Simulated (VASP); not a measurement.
# MoS2 in VASP: single point with PBEsol+D3(BJ)

Aim: the single point of MoS2 with PBEsol+D3(BJ).

All numbers are computed with VASP 6.6.1; they aren't measurements. Logs are shortened: lines on timing, memory, paths and dates and some standing lists are left out, and cuts for length are marked.

## (1) The cell of the first run

The cell holds a sheet with vacuum, 3 atoms: a = 3.117 Å, b = 3.117 Å, c = 30.040 Å, α = 90.00°, β = 90.00°, γ = 120.00°.

## (2) Single point, PBEsol+D3(BJ)

INCAR reads:

```
ALGO     = Normal         # electronic algorithm
DIPOL    = 0.5 0.5 0.285
EDIFF    = 1E-6           # SCF threshold, eV
ENCUT    = 400            # plane-wave cutoff, eV
GGA      = PS             # functional
GGA_COMPAT= F            
IDIPOL   = 3            
ISIF     = 2              # what is computed and relaxed
ISMEAR   = 0              # smearing method
IVDW     = 12             # dispersion correction
LASPH    = T              # aspherical terms in the spheres
LCHARG   = F              # write CHGCAR
LDIPOL   = T            
LREAL    = F              # projectors in reciprocal space
LWAVE    = F              # write WAVECAR
NBANDS   = 20             # bands
NELM     = 120            # most SCF steps
NELMDL   = -8           
PREC     = Accurate       # precision mode
SIGMA    = 0.03           # smearing width, eV
```

KPOINTS reads:

```
k-points
0
Gamma
  12 12 1
```

POSCAR reads:

```
MoS2
1.0
    3.1168844532      0.0000000000      0.0000000000
   -1.5584422266      2.6993011171      0.0000000000
    0.0000000000      0.0000000000     30.0399999981
S Mo
2 1
Direct
    0.6666666667      0.3333333333      0.2328845255
    0.6666666667      0.3333333333      0.3370222655
    0.3333333333      0.6666666667      0.2849533955
```

Potentials or basis: VASP PAW PBE potentials, release 64 (S, Mo_sv).

Run with:

```
> cat potpaw_PBE.64/S/POTCAR potpaw_PBE.64/Mo_sv/POTCAR > POTCAR
> mpirun -np 1 vasp_std > vasp.out
```

OUTCAR:

```text
EDIFF = 1E-6
   ENCUT = 400
   GGA = PS
   ISIF = 2
   ISMEAR = 0
   IVDW = 12
   LASPH = T
   LREAL = F
   NELM = 120
   NELMDL = -8
   PREC = Accurate
 IVDW          = 12

 ion  position               nearest neighbor table
   1  0.667  0.333  0.233-   3 2.38   3 2.38   3 2.38
   2  0.667  0.333  0.337-   3 2.38   3 2.38   3 2.38
   3  0.333  0.667  0.285-   1 2.38   2 2.38   1 2.38   2 2.38   1 2.38   2 2.38

  LATTYP: Found a hexagonal cell.
 ALAT       =     3.1168844532
 C/A-ratio  =     9.6378292006

  Lattice vectors:

 A1 = (   3.1168844532,   0.0000000000,   0.0000000000)
 A2 = (  -1.5584422266,   2.6993011171,   0.0000000000)
 A3 = (   0.0000000000,   0.0000000000,  30.0399999981)

Analysis of symmetry for initial positions (statically):
=====================================================================
 Subroutine PRICEL returns:
 Original cell was already a primitive cell.

 Routine SETGRP: Setting up the symmetry group for a
 hexagonal supercell.

 Subroutine GETGRP returns: Found 12 space group operations
 (whereof  6 operations were pure point group operations)
 out of a pool of 24 trial point group operations.

The static configuration has the point symmetry C_3v.
 The point group associated with its full space group is D_3h.

Analysis of symmetry for dynamics (positions and initial velocities):
=====================================================================
 Subroutine PRICEL returns:
 Original cell was already a primitive cell.

 Routine SETGRP: Setting up the symmetry group for a
 hexagonal supercell.

 Subroutine GETGRP returns: Found 12 space group operations
 (whereof  6 operations were pure point group operations)
 out of a pool of 24 trial point group operations.

The dynamic configuration has the point symmetry C_3v.
 The point group associated with its full space group is D_3h.

 Subroutine INISYM returns: Found 12 space group operations
 (whereof  6 operations are pure point group operations),
 and found     1 'primitive' translations

----------------------------------------------------------------------------------------

                                     Primitive cell

  volume of cell :     252.7388

  direct lattice vectors                    reciprocal lattice vectors
     3.116884453  0.000000000  0.000000000     0.320833196  0.185233132  0.000000000
    -1.558442227  2.699301117  0.000000000     0.000000000  0.370466264  0.000000000
     0.000000000  0.000000000 30.039999998     0.000000000  0.000000000  0.033288948

  length of vectors
     3.116884453  3.116884453 30.039999998     0.370466264  0.370466264  0.033288948

  position of ions in fractional coordinates (direct lattice)
     0.666666667  0.333333333  0.232884525
     0.666666667  0.333333333  0.337022266
     0.333333333  0.666666667  0.284953395

  ion indices of the primitive-cell ions
   primitive index   ion index
                 1           1
                 2           2
                 3           3

----------------------------------------------------------------------------------------

 KPOINTS: k-points

Automatic generation of k-mesh.
 Grid dimensions read from file:
 generate k-points for:   12   12    1

 Generating k-lattice:

  Cartesian coordinates                     Fractional coordinates (reciprocal lattice)
     0.026736100  0.015436094  0.000000000     0.083333333 -0.000000000  0.000000000
     0.000000000  0.030872189  0.000000000     0.000000000  0.083333333  0.000000000
     0.000000000  0.000000000  0.033288948     0.000000000  0.000000000  1.000000000

  Length of vectors
     0.030872189  0.030872189  0.033288948

  Shift w.r.t. Gamma in fractional coordinates (k-lattice)
     0.000000000  0.000000000  0.000000000

 Subroutine IBZKPT returns following result:
 ===========================================

 Found     19 irreducible k-points:

 Following reciprocal coordinates:
            Coordinates               Weight
  0.000000  0.000000  0.000000      1.000000
  0.083333  0.000000  0.000000      6.000000
  0.166667  0.000000  0.000000      6.000000
  0.250000  0.000000  0.000000      6.000000
  0.333333  0.000000  0.000000      6.000000
  0.416667  0.000000  0.000000      6.000000
[... 11 lines left out ...]
  0.333333  0.250000  0.000000     12.000000
  0.333333  0.333333  0.000000      2.000000
   k-points           NKPTS =     19   k-points in BZ     NKDIM =     19   number of bands    NBANDS=     20
   number of dos      NEDOS =    301   number of ions     NIONS =      3
   total plane-waves  NPLWV =  78400
   dimension x,y,z NGX =    20 NGY =   20 NGZ =  196
   dimension x,y,z NGXF=    40 NGYF=   40 NGZF=  392
   ions per type =               2   1
   NGX,Y,Z   is equivalent  to a cutoff of  10.67, 10.67, 10.85 a.u.
   NGXF,Y,Z  is equivalent  to a cutoff of  21.33, 21.33, 21.69 a.u.
 SYSTEM =  unknown system
   PREC   = accura    normal or accurate (medium, high low for compatibility)
   ISTART =      0    job   : 0-new  1-cont  2-samecut
   ICHARG =      2    charge: 1-file 2-atom 10-const
   ISPIN  =      1    spin polarized calculation?
   LNONCOLLINEAR =      F non collinear calculations
   LSORBIT =      F    spin-orbit coupling
   LASPH  =      T    aspherical Exc in radial PAW
   ENCUT  =  400.0 eV  29.40 Ry    5.42 a.u.   5.08  5.08 48.99*2*pi/ulx,y,z
   NELM   =    120;   NELMIN=  2; NELMDL= -8     # of ELM steps
   EDIFF  = 0.1E-05   stopping-criterion for ELM
   LREAL  =      F    real-space projection
   EDIFFG = 0.1E-04   stopping-criterion for IOM
   NSW    =      0    number of steps for IOM
   IBRION =     -1    ionic relax: 0-MD 1-quasi-New 2-CG
   NFREE  =      0    steps in history (QN), initial steepest desc. (CG)
   ISIF   =      2    stress and relaxation
   ISYM   =      2    0-nonsym 1-usesym 2-fastsym
   POTIM  = 0.5000    time-step for ionic-motion
   TEBEG  =    0.0;   TEEND  =   0.0 temperature during run
   PSTRESS=    0.0 pullay stress
   NELECT =      26.0000    total number of electrons
   NUPDOWN=      -1.0000    fix difference up-down
   EMIN   =  10.00;   EMAX   =-10.00  energy-range for DOS
   EFERMI =   0.00;   METHOD = LEGACY
   ISMEAR =     0;   SIGMA  =   0.03  broadening in eV -4-tet -1-fermi 0-gaus
   EFERMI_NEDOS =   21; number of points for ismear=-14 and -15
   IALGO  =     38    algorithm
   IMIX   =      4    mixing-type and parameters
     AMIX     =   0.40;   BMIX     =  1.00
     AMIX_MAG =   1.60;   BMIX_MAG =  1.00
  volume/ion in A,a.u.               =      84.25       568.52
  Fermi-wavevector in a.u.,A,eV,Ry     =   0.767082  1.449575  8.005875  0.588415
  Thomas-Fermi vector in A             =   1.867561
   LORBIT       =      0    0 simple, 1 ext, 2 COOP (PROOUT), +10 PAW based schemes
   GGA     = PS    functional components
   LHFCALC =     F    Hartree Fock is set to
   AEXX    =    0.0000 exact exchange contribution
   IVDW    =    12    specifies the selected vdW correction
   LEPSILON=     F    determine dielectric tensor
   LRPA    =     F    only Hartree local field effects (RPA)
 non-spin polarized calculation
 Gauss-broadening in eV      SIGMA  =   0.03
  energy-cutoff  :      400.00
  volume of cell :      252.74
 maximum number of plane-waves:      4627
   NGX = 11   NGY = 11   NGZ = 97

 dipolmoment           0.000000      0.000000     -0.000006 electrons x Angstroem

 number of electron      26.0000002 magnetization

 dipolmoment           0.000000      0.000000      0.000003 electrons x Angstroem

 Free energy of the ion-electron system (eV)
  ---------------------------------------------------
  ext. energy  EPLUGINS =         0.00000000
  ---------------------------------------------------
  free energy    TOTEN  =       -23.41710910 eV

  energy without entropy =      -23.41710910  energy(sigma->0) =      -23.41710910

 E-fermi :  -2.8935     XC(G=0):  -2.6211

 val. band max:       -3.2269138225   @ k =   0.3333   0.3333   0.0000
 cond. band min:      -1.3260886219   @ k =   0.3333   0.3333   0.0000
 fundamental gap:      1.9008252005
 Fermi energy:        -2.8935092932

 k-point     1 :       0.0000    0.0000    0.0000
  band No.  band energies     occupation
      1     -63.9056      2.00000
      2     -38.1392      2.00000
      3     -37.8426      2.00000
      4     -37.8426      2.00000
      5     -17.5325      2.00000
      6     -16.1748      2.00000
[... 12 lines left out ...]
     19       2.3772      0.00000
     20       2.7444      0.00000

 k-point     2 :       0.0833    0.0000    0.0000
  band No.  band energies     occupation
      1     -63.9022      2.00000
      2     -38.1328      2.00000
      3     -37.8748      2.00000
      4     -37.8499      2.00000
      5     -17.4192      2.00000
      6     -16.1277      2.00000
[... 12 lines left out ...]
     19       2.5194      0.00000
     20       2.8948      0.00000

 k-point     3 :       0.1667    0.0000    0.0000
  band No.  band energies     occupation
      1     -63.8931      2.00000
      2     -38.1153      2.00000
      3     -37.9623      2.00000
      4     -37.8697      2.00000
      5     -17.0963      2.00000
      6     -15.9937      2.00000
[... 12 lines left out ...]
     19       2.9359      0.00000
     20       3.3246      0.00000

 k-point     4 :       0.2500    0.0000    0.0000
  band No.  band energies     occupation
      1     -63.8805      2.00000
      2     -38.0912      2.00000
      3     -38.0800      2.00000
      4     -37.8966      2.00000
      5     -16.6156      2.00000
      6     -15.7958      2.00000
[... 314 lines left out ...]
 k-point    18 :       0.3333    0.2500    0.0000
  band No.  band energies     occupation
      1     -63.8507      2.00000
      2     -38.2292      2.00000
      3     -38.0864      2.00000
      4     -38.0342      2.00000
      5     -15.2003      2.00000
      6     -15.1869      2.00000
[... 12 lines left out ...]
     19       5.0964      0.00000
     20       6.1651      0.00000

 k-point    19 :       0.3333    0.3333    0.0000
  band No.  band energies     occupation
      1     -63.8490      2.00000
      2     -38.1938      2.00000
      3     -38.1414      2.00000
      4     -38.0310      2.00000
      5     -15.1382      2.00000
      6     -15.1086      2.00000
[... 12 lines left out ...]
     19       4.3902      0.00000
     20       6.4558      0.00000

------------------------ aborting loop because EDIFF is reached ----------------------------------------

 vacuum level on the upper side and lower side of the slab       (xc-potential included)        -0.007        -0.008

 Edisp (eV)   -0.74966

 E8    (eV) :    -0.4917

  FORCE on cell =-STRESS in cart. coord.  units (eV):
  Direction    XX          YY          ZZ          XY          YZ          ZX
  --------------------------------------------------------------------------------------
  -------------------------------------------------------------------------------------
  Total      -0.09252    -0.09252    -0.11329     0.00000     0.00000     0.00000
  in kB      -0.58652    -0.58652    -0.71815     0.00000     0.00000     0.00000
  external pressure =       -0.63 kB  Pullay stress =        0.00 kB

 VOLUME and BASIS-vectors are now :
 -----------------------------------------------------------------------------
  energy-cutoff  :      400.00
  volume of cell :      252.74
      direct lattice vectors                 reciprocal lattice vectors
     3.116884453  0.000000000  0.000000000     0.320833196  0.185233132  0.000000000
    -1.558442227  2.699301117  0.000000000     0.000000000  0.370466264  0.000000000
     0.000000000  0.000000000 30.039999998     0.000000000  0.000000000  0.033288948

 POSITION                                       TOTAL-FORCE (eV/Angst)
 -----------------------------------------------------------------------------------
      1.55844      0.89977      6.99585         0.000000      0.000000     -0.000680
      1.55844      0.89977     10.12415         0.000000      0.000000      0.000680
     -0.00000      1.79953      8.56000        -0.000000      0.000000      0.000000
 -----------------------------------------------------------------------------------
    total drift:                                0.000001     -0.000001      0.000044

  FREE ENERGIE OF THE ION-ELECTRON SYSTEM (eV)
  ---------------------------------------------------
  free  energy   TOTEN  =       -24.1667658934 eV

  energy  without entropy=      -24.1667658934  energy(sigma->0) =      -24.16676589

 vacuum level on the upper side and lower side of the slab         2.673         2.673
```

Wall time 2.1 min (1 thread of Intel Xeon 8481C, shared host); peak memory 0.3 GiB.

Results:

| Property | Result |
| --- | --- |
| Free energy | -24.1668 eV |
| Band gap on the k mesh | 1.90 eV |
| Dispersion energy per atom | -0.250 eV |

Caveat: the PAW data sets were made with another functional, which shifts forces and pressure a little.
